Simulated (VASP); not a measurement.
# GaMo (P-6m2) in VASP: further runs, part 2 of 2

VASP 6.6.1. Earlier steps stand in the parts before.

## Step 4: Relaxation of cell and atoms, PBE

The input, INCAR:

```
ALGO = Normal ; EDIFF = 1E-6
EDIFFG = -0.04 ; ENCUT = 600
GGA = PE ; IBRION = 2
ISIF = 3 ; ISMEAR = 0
LASPH = T ; LCHARG = F
LREAL = F ; LWAVE = F
NELM = 100 ; NSW = 90
PREC = Accurate ; SIGMA = 0.1
```

The input, KPOINTS:

```
k-points
0
Gamma
  6 6 6
```

The input, POSCAR:

```
GaMo
1.0
    3.2566878635      0.0000000000      0.0000000000
   -1.6283439317      2.8203744220      0.0000000000
    0.0000000000      0.0000000000      3.1764059315
Ga Mo
1 1
Direct
    0.0000000000      0.0000000000      0.0000000000
    0.6666666667      0.3333333333      0.5000000000
```

Potentials or basis: VASP PAW PBE potentials, release 64 (Ga_d, Mo_sv).

On the command line:

```sh
> cat potpaw_PBE.64/Ga_d/POTCAR potpaw_PBE.64/Mo_sv/POTCAR > POTCAR
> mpirun -np 1 vasp_std > vasp.out
```

OUTCAR:

```text
EDIFF = 1E-6
   EDIFFG = -0.04
   ENCUT = 600
   GGA = PE
   IBRION = 2
   ISIF = 3
   ISMEAR = 0
   LASPH = T
   LREAL = F
   NELM = 100
   NSW = 90
   PREC = Accurate

 ion  position               nearest neighbor table
   1  0.000  0.000  0.000-   2 2.46   2 2.46   2 2.46   2 2.46   2 2.46   2 2.46
   2  0.667  0.333  0.500-   1 2.46   1 2.46   1 2.46   1 2.46   1 2.46   1 2.46

  LATTYP: Found a hexagonal cell.
 ALAT       =     3.2566878635
 C/A-ratio  =     0.9753485948

  Lattice vectors:

 A1 = (   3.2566878635,   0.0000000000,   0.0000000000)
 A2 = (  -1.6283439317,   2.8203744220,   0.0000000000)
 A3 = (   0.0000000000,   0.0000000000,   3.1764059315)

Analysis of symmetry for initial positions (statically):
=====================================================================
 Subroutine PRICEL returns:
[... 764 lines left out ...]
     17      14.6990      0.00000

 [... further k-points ...]

[... ionic steps 4 to 11 ...]

--------------------------------------- Ionic step       12  -------------------------------------------

 number of electron      27.0000012 magnetization

------------------------ aborting loop because EDIFF is reached ----------------------------------------
[... 67 lines left out ...]
--------------------------------------- Ionic step       14  -------------------------------------------

 number of electron      27.0000015 magnetization

 Free energy of the ion-electron system (eV)
  ---------------------------------------------------
  ext. energy  EPLUGINS =         0.00000000
  ---------------------------------------------------
  free energy    TOTEN  =       -13.79983352 eV

  energy without entropy =      -13.79459035  energy(sigma->0) =      -13.79721193

 E-fermi :   9.6673     XC(G=0): -12.7087

 val. band max:        9.6273921664   @ k =   0.3333   0.0000   0.5000
 cond. band min:       9.7554619016   @ k =   0.1667   0.1667   0.3333
 fundamental gap:      0.1280697352
 Fermi energy:         9.6673383317

 k-point     1 :       0.0000    0.0000    0.0000
  band No.  band energies     occupation
      1     -51.2932      2.00000
      2     -25.4772      2.00000
      3     -24.8733      2.00000
      4     -24.8733      2.00000
      5      -4.9976      2.00000
      6      -4.9866      2.00000
[... 500 lines left out ...]
  FREE ENERGIE OF THE ION-ELECTRON SYSTEM (eV)
  ---------------------------------------------------
  free  energy   TOTEN  =       -13.7998335167 eV

  energy  without entropy=      -13.7945903463  energy(sigma->0) =      -13.79721193

 reached required accuracy - stopping structural energy minimisation
```

OSZICAR:

```text
N       E                     dE             d eps       ncg     rms          rms(c)
DAV:   1     0.227163163896E+03    0.22716E+03   -0.17141E+04  1056   0.287E+03
DAV:   2    -0.145723861352E+01   -0.22862E+03   -0.22568E+03  1024   0.504E+02
DAV:   3    -0.129830542784E+02   -0.11526E+02   -0.11208E+02  1207   0.111E+02
[... 139 lines left out ...]
DAV:   2    -0.138003463233E+02    0.30606E-02   -0.10333E-02  1053   0.113E+00    0.130E-01
DAV:   3    -0.137999417066E+02    0.40462E-03   -0.80857E-04  1128   0.368E-01    0.656E-02
DAV:   4    -0.137998482006E+02    0.93506E-04   -0.12509E-04  1236   0.115E-01    0.331E-02
DAV:   5    -0.137998338688E+02    0.14332E-04   -0.16560E-05  1264   0.476E-02    0.333E-03
DAV:   6    -0.137998335167E+02    0.35208E-06   -0.17458E-06   616   0.142E-02
  14 F= -.13799834E+02 E0= -.13797212E+02  d E =-.407235E-01
```

Run time: 83 s. Hardware: 1 thread of Intel Xeon 6975P-C (Granite Rapids), shared host; peak memory 0.18 GiB.

Results:

```yaml
Free_energy: -13.7998 eV
Relaxed_volume: 15.64 Å³/atom
Relaxed_cell: a = 2.877 Å, b = 2.877 Å, c = 4.362 Å, α = 90.00°, β = 90.00°, γ = 120.00°
Space_group_after_relaxing_to_0.1_Å: P-6m2 (No. 187)
Pressure_after_relaxing: 0.2 GPa
Band_gap_on_the_k_mesh: zero (an odd number of electrons rules out a gap without spin polarisation)
```

Stress tensor (GPa, compression positive):
```
0.14 0.00 0.00
0.00 0.14 0.00
0.00 0.00 0.24
```

Final structure:
```cif
data_structure
_symmetry_space_group_name_H-M 'P 1'
_symmetry_Int_Tables_number 1
_cell_length_a 2.8773
_cell_length_b 2.8773
_cell_length_c 4.3621
_cell_angle_alpha 90.000
_cell_angle_beta 90.000
_cell_angle_gamma 120.000
_cell_volume 31.27
loop_
_atom_site_label
_atom_site_type_symbol
_atom_site_fract_x
_atom_site_fract_y
_atom_site_fract_z
_atom_site_occupancy
Ga1 Ga 0.00000 0.00000 0.00000 1
Mo1 Mo 0.66667 0.33333 0.50000 1
```

Caveat: the k points lie up to 0.42 Å⁻¹ apart in the final cell, too coarse for converged energies and pressures of a metal; a cell axis changed by over 15 % at a fixed basis, so the end point is rough.

## Step 5: Single point, PBE

This run uses another cell than the first one, of 15.62 Å³/atom.

The input, INCAR:

```
SYSTEM = GaMo
  PREC = Accurate
  ENCUT = 520
  EDIFF = 1E-6
  ISMEAR = 0
  SIGMA = 0.1
  LREAL = .FALSE.
  LASPH = .TRUE.
  NELM = 80
  ALGO = Fast
  ISIF = 2
  LWAVE = .FALSE.
  LCHARG = .FALSE.
  GGA = PE
  NBANDS = 20
```

The input, KPOINTS:

```
Automatic mesh
0
G
  24 24 12
  0 0 0
```

The input, POSCAR:

```
GaMo
1.0
    2.8709580866      0.0000000000      0.0000000000
   -1.4354790433      2.4863226362      0.0000000000
    0.0000000000      0.0000000000      4.3772795042
Ga Mo
1 1
Direct
    0.0000000000      0.0000000000      0.0000000000
    0.6666666667      0.3333333333      0.5000000000
```

On the command line:

```sh
> cat potpaw_PBE.64/Ga_d/POTCAR potpaw_PBE.64/Mo_sv/POTCAR > POTCAR
> mpirun -np 1 vasp_std > vasp.out
```

Run time: 92 s. Hardware: 1 thread of Intel Xeon 6975P-C (Granite Rapids), shared host; peak memory 0.37 GiB.

The run converged. Its results:

- Free energy: -13.8229 eV
- Pressure: 0.4 GPa
- Band gap on the k mesh: zero (an odd number of electrons rules out a gap without spin polarisation)

Stress tensor (GPa, compression positive):
```
0.36 0.00 0.00
0.00 0.36 0.00
0.00 0.00 0.49
```

Levels at points of the mesh, in eV from the Fermi level:
| k point | band 11 | band 12 | band 13 | band 14 | band 15 | band 16 |
| --- | --- | --- | --- | --- | --- | --- |
| (0.00, 0.00, 0.00) | -3.86 | -1.60 | -0.57 | -0.57 | 1.66 | 1.66 |
| (0.50, 0.00, 0.00) | -4.03 | -3.59 | -2.98 | 0.81 | 3.70 | 4.26 |
| (0.00, 0.00, 0.50) | -6.14 | -2.23 | -0.48 | -0.48 | 1.50 | 1.50 |
| (0.50, 0.00, 0.50) | -3.95 | -3.15 | -0.25 | 0.16 | 0.87 | 2.80 |

## Step 6: Relaxation of cell and atoms, PBE

This run uses another cell than the first one, of 15.65 Å³/atom.

The input, INCAR:

```
ALGO     = Fast           # electronic algorithm
EDIFF    = 1E-6           # SCF threshold, eV
EDIFFG   = -0.01          # ionic threshold
ENCUT    = 600            # plane-wave cutoff, eV
GGA      = PE             # functional
IBRION   = 2              # ionic algorithm
ISIF     = 3              # what is computed and relaxed
ISMEAR   = 0              # smearing method
LASPH    = True           # aspherical terms in the spheres
LCHARG   = False          # write CHGCAR
LREAL    = False          # projectors in reciprocal space
LWAVE    = False          # write WAVECAR
NELM     = 100            # most SCF steps
NSW      = 100            # ionic steps
PREC     = Accurate       # precision mode
SIGMA    = 0.1            # smearing width, eV
```

The input, KPOINTS:

```
k-points
0
Gamma
  24 24 12
```

The input, POSCAR:

```
GaMo
1.0
    2.8760262827      0.0000000000      0.0000000000
   -1.4380131413      2.4907118228      0.0000000000
    0.0000000000      0.0000000000      4.3695808518
Ga Mo
1 1
Direct
    0.0000000000      0.0000000000      0.0000000000
    0.6666666667      0.3333333333      0.5000000000
```

Potentials or basis: VASP PAW PBE potentials, release 64 (Ga_d, Mo_sv).

On the command line:

```sh
> cat potpaw_PBE.64/Ga_d/POTCAR potpaw_PBE.64/Mo_sv/POTCAR > POTCAR
> mpirun -np 1 vasp_std > vasp.out
```

Wall time 2.3 min (1 thread of Intel Xeon 6975P-C (Granite Rapids), shared host); peak memory 0.41 GiB.

It converged, with:

```
Free energy                           : -13.8228 eV
Relaxed volume                        : 15.66 Å³/atom
Relaxed cell                          : a = 2.873 Å, b = 2.873 Å, c = 4.382 Å, α = 90.00°, β = 90.00°, γ = 120.00°
Space group after relaxing (to 0.1 Å) : P-6m2 (No. 187)
Energy gained by relaxing             : 0.1 meV/atom
Ionic steps                           : 2
Pressure after relaxing               : -0.1 GPa
Band gap on the k mesh                : zero (an odd number of electrons rules out a gap without spin polarisation)
```

The path:
| step | energy change (eV) | largest force (eV/Å) | pressure (GPa) | volume (Å³) |
| --- | --- | --- | --- | --- |
| 1 | 0.0000 | 0.0000 | 0.03 | 31.30 |
| 2 | -0.0002 | 0.0000 | -0.08 | 31.31 |

Final structure:
```
Ga Mo
1.0
     2.87261    0.00000    0.00000
    -1.43630    2.48775    0.00000
     0.00000    0.00000    4.38167
Ga Mo
1 1
Cartesian
  0.0000 0.0000 0.0000
  1.4363 0.8292 2.1908
```

Levels at points of the mesh, in eV from the Fermi level:
```
           k point  band 9  band 10  band 11  band 12  band 13  band 14  band 15  band 16  band 17
(0.00, 0.00, 0.00)  -14.53   -10.64    -3.86    -1.61    -0.57    -0.57     1.66     1.66     5.30
(0.50, 0.00, 0.00)  -14.47    -5.44    -4.03    -3.58    -2.97     0.81     3.69     4.25     5.36
(0.00, 0.00, 0.50)  -14.53    -9.35    -6.13    -2.23    -0.48    -0.48     1.50     1.50     9.33
(0.50, 0.00, 0.50)  -14.47    -5.91    -3.94    -3.15    -0.25     0.16     0.87     2.78     3.70
```

## Step 7: Summary

```csv
task,cell,k mesh,cutoff (eV),gap on the mesh (eV),pressure (GPa),relaxed volume (Å³/atom)
single point,"a = 3.257, b = 3.257, c = 3.176 Å, angles 90.0, 90.0, 120.0°, 2 atoms",6 × 6 × 6,520,none,31.4,-
single point,"a = 2.876, b = 2.876, c = 4.370 Å, angles 90.0, 90.0, 120.0°, 2 atoms",6 × 6 × 6,520,none,0.2,-
relaxation of cell and atoms,"relaxed from a = 3.257, b = 3.257, c = 3.176 Å, angles 90.0, 90.0, 120.0°, 2 atoms",6 × 6 × 6,600,none,0.2,15.64
single point,"a = 2.871, b = 2.871, c = 4.377 Å, angles 90.0, 90.0, 120.0°, 2 atoms",24 × 24 × 12,520,none,0.4,-
relaxation of cell and atoms,"relaxed from a = 2.876, b = 2.876, c = 4.370 Å, angles 90.0, 90.0, 120.0°, 2 atoms",24 × 24 × 12,600,none,-0.1,15.66
```

Alike in all rows: level PBE; potentials or basis VASP PAW PBE potentials, release 64 (Ga_d, Mo_sv); no spin polarisation; smearing gaussian 0.1 eV.

Caveats: some runs use coarse meshes; a cell axis changed by over 15 % at a fixed basis, so the end point is rough (at least some runs).

Total energies depend on the potentials used, so only differences within one code and one set of settings carry meaning.

The gap in the log of VASP goes by the Fermi energy; the results here count the filled bands.